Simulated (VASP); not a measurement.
A run of VASP 6.6.1 is set up as follows.

The input POSCAR:

```
ZrSe2
1.0
    3.7110028940      0.0000000000      0.0000000000
   -1.8555014470      3.2138227797      0.0000000000
    0.0000000000      0.0000000000     24.2600000000
Se Zr
2 1
Direct
    0.0000000000      0.0000000000      0.5576252776
    0.3333333333      0.6666666667      0.6905012829
    0.6666666667      0.3333333333      0.6240422872
```

Contents of INCAR.step1:

```
PREC     = Accurate       # precision mode
ENCUT    = 400            # plane-wave cutoff, eV
EDIFF    = 1E-5           # SCF threshold, eV
ISMEAR   = 0              # smearing method
SIGMA    = 0.04           # smearing width, eV
LREAL    = F              # projectors in reciprocal space
LASPH    = T              # aspherical terms in the spheres
NELM     = 120            # most SCF steps
ALGO     = Normal         # electronic algorithm
ISIF     = 2              # what is computed and relaxed
LWAVE    = T              # write WAVECAR
LCHARG   = F              # write CHGCAR
LDIPOL   = T            
IDIPOL   = 3            
DIPOL    = 0.5 0.5 0.624
GGA      = PE             # functional
NBANDS   = 19             # bands
GGA_COMPAT= F            
NELMDL   = -8
```

INCAR.step2

```
PREC     = Accurate       # precision mode
ENCUT    = 400            # plane-wave cutoff, eV
EDIFF    = 1E-6           # SCF threshold, eV
ISMEAR   = 0              # smearing method
SIGMA    = 0.04           # smearing width, eV
LREAL    = F              # projectors in reciprocal space
LASPH    = T              # aspherical terms in the spheres
NELM     = 120            # most SCF steps
ALGO     = Normal         # electronic algorithm
ISIF     = 2              # what is computed and relaxed
LWAVE    = F              # write WAVECAR
LCHARG   = F              # write CHGCAR
LDIPOL   = T            
IDIPOL   = 3            
DIPOL    = 0.5 0.5 0.624
GGA      = PE             # functional
LHFCALC  = T              # exact exchange
HFSCREEN = 0.2079         # screening, 1/A
PRECFOCK = Normal       
ISTART   = 1            
NBANDS   = 19             # bands
GGA_COMPAT= F
```

File KPOINTS:

```
regular mesh
0
Gamma
  6 6 1
```

Potentials or basis: VASP PAW PBE potentials, release 64 (Se, Zr_sv).

Command:

```bash
$ cat potpaw_PBE.64/Se/POTCAR potpaw_PBE.64/Zr_sv/POTCAR > POTCAR
$ cp INCAR.step1 INCAR
$ mpirun -np 1 vasp_std > vasp.out
$ cp INCAR.step2 INCAR
$ mpirun -np 1 vasp_std > vasp.out
```

(1) What does it give for the band gap on the k mesh?

(2) Predict the largest force.

## Answers

(1) 0.87 eV (least direct gap 1.81 eV).

(2) 0.190 eV/Å.

Caveat: the PAW data sets were made with another functional, which shifts forces and pressure a little.

Timing: the HSE06 single point behind this (3 atoms in its input) needed 34 min of wall time on one MPI rank of Intel Xeon Platinum 8488C (Sapphire Rapids). The host was shared, so the time is rough.
